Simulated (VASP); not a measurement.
# AlN (P6_3/mmc) in VASP: further runs

AlN is run at these levels: PBEsol, r2SCAN; tasks: vibrations by perturbation theory, dielectric tensor.

Program: VASP 6.6.1. These are calculated values, not measurements. Logs are shortened: lines on timing, memory, paths and dates and some standing lists are left out, and cuts for length are marked.

### Step 1. The cell of the first run

The structure is hexagonal, space group P6_3/mmc (No. 194). The conventional cell has a = 2.836 Å, b = 2.836 Å, c = 4.856 Å, α = 90.00°, β = 90.00°, γ = 120.00°. Al (site symmetry -3m) has 6 N at 2.04 Å and 2 Al at 2.43 Å within 2.7 Å. Within 2.7 Å of N (site symmetry -6m2) lie 6 Al at 2.04 Å.

### Step 2. Vibrations by perturbation theory, PBEsol

File INCAR:

```
SYSTEM = AlN
  PREC = Accurate
  ENCUT = 520
  EDIFF = 1E-8
  ISMEAR = 0
  SIGMA = 0.01
  LREAL = .False.
  LASPH = .True.
  NELM = 80
  ALGO = Normal
  ISIF = 2
  LWAVE = .False.
  LCHARG = .False.
  GGA = PS
  IBRION = 8
  NSW = 1
  LEPSILON = .True.
```

File KPOINTS:

```
Automatic mesh
0
Gamma
  9 9 4
  0 0 0
```

File POSCAR:

```
AlN
1.0
    2.8359915992      0.0000000000      0.0000000000
   -1.4179957996      2.4560407698      0.0000000000
    0.0000000000      0.0000000000      4.8561215159
Al N
2 2
Direct
    0.0000000000      0.0000000000      0.0000000000
    0.0000000000      0.0000000000      0.5000000000
    0.3333333333      0.6666666667      0.2500000000
    0.6666666667      0.3333333333      0.7500000000
```

Potentials or basis: VASP PAW PBE potentials, release 64 (Al, N).

Started as:

```bash
$ cat potpaw_PBE.64/Al/POTCAR potpaw_PBE.64/N/POTCAR > POTCAR
$ mpirun -np 1 vasp_std > vasp.out
```

OUTCAR:

```text
SYSTEM = AlN
   PREC = Accurate
   ENCUT = 520
   EDIFF = 1E-8
   ISMEAR = 0
   LREAL = .False.
   LASPH = .True.
   NELM = 80
   ISIF = 2
   GGA = PS
   IBRION = 8
   NSW = 1
   LEPSILON = .True.

 ion  position               nearest neighbor table
   1  0.000  0.000  0.000-   3 2.04   4 2.04   3 2.04   4 2.04   4 2.04   3 2.04   2 2.43   2 2.43

   2  0.000  0.000  0.500-   3 2.04   4 2.04   3 2.04   4 2.04   4 2.04   3 2.04   1 2.43   1 2.43

   3  0.333  0.667  0.250-   1 2.04   2 2.04   1 2.04   2 2.04   1 2.04   2 2.04
   4  0.667  0.333  0.750-   1 2.04   2 2.04   1 2.04   2 2.04   1 2.04   2 2.04

  LATTYP: Found a hexagonal cell.
 ALAT       =     2.8359915992
 C/A-ratio  =     1.7123187238

  Lattice vectors:

 A1 = (   2.8359915992,   0.0000000000,   0.0000000000)
 A2 = (  -1.4179957996,   2.4560407698,   0.0000000000)
 A3 = (   0.0000000000,   0.0000000000,   4.8561215159)

Analysis of symmetry for initial positions (statically):
=====================================================================
 Subroutine PRICEL returns:
 Original cell was already a primitive cell.

 Routine SETGRP: Setting up the symmetry group for a
 hexagonal supercell.

 Subroutine GETGRP returns: Found 24 space group operations
 (whereof 12 operations were pure point group operations)
 out of a pool of 24 trial point group operations.

The static configuration has the point symmetry D_3d.
 The point group associated with its full space group is D_6h.

Analysis of symmetry for dynamics (positions and initial velocities):
=====================================================================
 Subroutine PRICEL returns:
 Original cell was already a primitive cell.

 Routine SETGRP: Setting up the symmetry group for a
 hexagonal supercell.

 Subroutine GETGRP returns: Found 24 space group operations
 (whereof 12 operations were pure point group operations)
[... 635 lines left out ...]
 ion    1
    1     2.90513     0.00000     0.00000
    2     0.00000     2.90513     0.00000
    3     0.00000     0.00000     2.96382
 ion    2
    1     2.90513     0.00000     0.00000
    2     0.00000     2.90513     0.00000
    3     0.00000    -0.00000     2.96382
 ion    3
    1    -2.90513     0.00000     0.00000
    2     0.00000    -2.90513     0.00000
    3     0.00000    -0.00000    -2.96382
 ion    4
    1    -2.90513     0.00000     0.00000
    2     0.00000    -2.90513     0.00000
    3     0.00000    -0.00000    -2.96382

 INTERNAL STRAIN TENSOR FOR ION    4 for displacements in x,y,z  (eV/Angst):
          X           Y           Z          XY          YZ          ZX
  --------------------------------------------------------------------------------
  x     0.00000     0.00000     0.00000     2.93681     0.00000     0.00000
  y     2.93681    -2.93681    -0.00000     0.00000     0.00000     0.00000
  z    -0.00000     0.00000     0.00000     0.00000     0.00000     0.00000

 SECOND DERIVATIVES (NOT SYMMETRIZED)
 ------------------------------------
               1X          1Y          1Z          2X          2Y          2Z          3X          3Y          3Z          4X          4Y          4Z
  1X    -5.652170    0.000000    0.000000   -1.697085    0.000000    0.000000    3.674627    0.000000    0.000000    3.674627    0.000000    0.000000
  1Y     0.000000   -5.652170    0.000000    0.000000   -1.697085    0.000000    0.000000    3.674627    0.000000    0.000000    3.674627    0.000000
  1Z     0.000000    0.000000  -34.052783    0.000000   -0.000000   27.307913    0.000000   -0.000000    3.372435    0.000000   -0.000000    3.372435
  2X    -1.697085    0.000000    0.000000   -5.652170    0.000000    0.000000    3.674627    0.000000    0.000000    3.674627    0.000000    0.000000
  2Y     0.000000   -1.697085    0.000000    0.000000   -5.652170    0.000000    0.000000    3.674627    0.000000    0.000000    3.674627    0.000000
  2Z    -0.000000    0.000000   27.307913    0.000000   -0.000000  -34.052783   -0.000000    0.000000    3.372435   -0.000000    0.000000    3.372435
  3X     3.674378    0.000000    0.000000    3.674378    0.000000    0.000000   -9.450796   -0.000000    0.000000    2.102040    0.000000    0.000000
  3Y     0.000000    3.674378    0.000000    0.000000    3.674378    0.000000   -0.000000   -9.450796    0.000000    0.000000    2.102040    0.000000
  3Z    -0.000000    0.000000    3.376363    0.000000   -0.000000    3.376363    0.000000    0.000000  -16.434670    0.000000   -0.000000    9.681945
  4X     3.674378    0.000000    0.000000    3.674378    0.000000    0.000000    2.102040    0.000000    0.000000   -9.450796   -0.000000    0.000000
  4Y     0.000000    3.674378    0.000000    0.000000    3.674378    0.000000    0.000000    2.102040    0.000000   -0.000000   -9.450796    0.000000
  4Z    -0.000000    0.000000    3.376363    0.000000   -0.000000    3.376363    0.000000   -0.000000    9.681945    0.000000    0.000000  -16.434670

 Eigenvectors and eigenvalues of the dynamical matrix
 ----------------------------------------------------

   1 f  =   23.575822 THz   148.131259 2PiTHz  786.404776 cm-1    97.501722 meV
             X         Y         Z           dx          dy          dz
      0.000000  0.000000  0.000000    -0.000000    0.000000   -0.707107
      0.000000  0.000000  2.428061    -0.000000    0.000000    0.707107
     -0.000000  1.637361  1.214030    -0.000000    0.000000    0.000000
      1.417996  0.818680  3.642091    -0.000000   -0.000000    0.000000
[... 71 lines left out ...]
  12 f/i=    0.003692 THz     0.023198 2PiTHz    0.123154 cm-1     0.015269 meV
             X         Y         Z           dx          dy          dz
      0.000000  0.000000  0.000000    -0.000000   -0.000000   -0.573857
      0.000000  0.000000  2.428061    -0.000000   -0.000000   -0.573857
     -0.000000  1.637361  1.214030    -0.000000   -0.000000   -0.413144
      1.417996  0.818680  3.642091    -0.000000   -0.000000   -0.413144

--------------------------------------------------------------------------------------------------------

 MACROSCOPIC STATIC DIELECTRIC TENSOR IONIC CONTRIBUTION
 ------------------------------------------------------
          12.287643     0.000000     0.000000
           0.000000    12.287643    -0.000000
           0.000000    -0.000000    13.926557
 ------------------------------------------------------

 ELASTIC MODULI CONTR FROM IONIC RELAXATION (kBar)
 Direction    XX          YY          ZZ          XY          YZ          ZX
 --------------------------------------------------------------------------------
 XX         -70.7253     70.7253      0.0000      0.0000      0.0000      0.0000
 YY          70.7253    -70.7253     -0.0000     -0.0000      0.0000      0.0000
 ZZ           0.0000     -0.0000     -0.0000     -0.0000      0.0000      0.0000
 XY           0.0000     -0.0000     -0.0000    -70.7253      0.0000      0.0000
 YZ           0.0000      0.0000      0.0000      0.0000      0.0000      0.0000
 ZX           0.0000      0.0000      0.0000      0.0000      0.0000      0.0000
 --------------------------------------------------------------------------------

 PIEZOELECTRIC TENSOR IONIC CONTR  for field in x, y, z        (C/m^2)
          XX          YY          ZZ          XY          YZ          ZX
  --------------------------------------------------------------------------------
  x    -0.00000     0.00000     0.00000     0.00000     0.00000     0.00000
  y    -0.00000     0.00000    -0.00000    -0.00000     0.00000     0.00000
  z    -0.00000     0.00000     0.00000    -0.00000     0.00000     0.00000
```

OSZICAR:

```text
N       E                     dE             d eps       ncg     rms          rms(c)
DAV:   1     0.446762616197E+02    0.44676E+02   -0.74729E+03   904   0.118E+03
DAV:   2    -0.303843169879E+02   -0.75061E+02   -0.67819E+02  1268   0.226E+02
DAV:   3    -0.332192052060E+02   -0.28349E+01   -0.28239E+01  1124   0.452E+01
DAV:   4    -0.332397841814E+02   -0.20579E-01   -0.20570E-01  1024   0.433E+00
[... 180 lines left out ...]
RMM:   8    -0.254674237456E+00    0.27812E-05   -0.20942E-07  1903   0.136E-03    0.227E-04
RMM:   9    -0.254677114222E+00   -0.28768E-05   -0.78626E-08  1918   0.818E-04    0.272E-05
RMM:  10    -0.254676988937E+00    0.12528E-06   -0.18453E-09  1943   0.150E-04    0.946E-06
RMM:  11    -0.254676944121E+00    0.44816E-07    0.13056E-08  1978   0.690E-05    0.194E-06
RMM:  12    -0.254676937318E+00    0.68035E-08   -0.16940E-09  1802   0.571E-05    0.839E-07
 Linear response finished
```

stdout:

```text
POSCAR found type information on POSCAR AlN
 POSCAR found :  2 types and       4 ions
 scaLAPACK will be used
 -----------------------------------------------------------------------------
|                                                                             |
|                                                                             |
[... 47 lines left out ...]
 first order change of Fermi-energy   0.43689E-03
 force on displaced ion       3 direction 1 :  -9.451  -0.001   0.000
 Born effective charge ion    3 direction 1 :  -2.907   0.000   0.000
 Linear response progress:
 first order change of Fermi-energy  -0.66568E-04
 force on displaced ion       3 direction 3 :   0.000  -0.000 -16.435
 Born effective charge ion    3 direction 3 :   0.000   0.000  -2.963
 Born effective charges drift removed
 Linear response finished
```

Run time: 2.6 min. Hardware: 1 thread of Intel Xeon 6975P-C (Granite Rapids), shared host; peak memory 0.25 GiB.

Results:

- Electronic dielectric tensor (diagonal): 5.24, 5.24, 5.42
- Born charges (mean of the diagonal): Al +2.92; N -2.92 e
- Highest phonon frequency at Γ, LO-TO splitting left out: 786 cm⁻¹

Phonon frequencies in cm⁻¹ (negative: imaginary):
```tsv
q point	frequencies
(0.000, 0.000, 0.000)	0 0 0 200 200 446 466 466 474 474 712 786
```

Electronic dielectric tensor:
```
5.24 0.00 0.00
0.00 5.24 0.00
0.00 0.00 5.42
```

Born effective charge tensors (e):
atom 1, Al
```
2.91 0.00 0.00
0.00 2.91 0.00
0.00 0.00 2.96
```
atom 2, Al
```
2.91 0.00 0.00
0.00 2.91 0.00
0.00 0.00 2.96
```
atom 3, N
```
-2.91  0.00  0.00
 0.00 -2.91  0.00
 0.00  0.00 -2.96
```
atom 4, N
```
-2.91  0.00  0.00
 0.00 -2.91  0.00
 0.00  0.00 -2.96
```

(Part 1 of 2 ends here.)
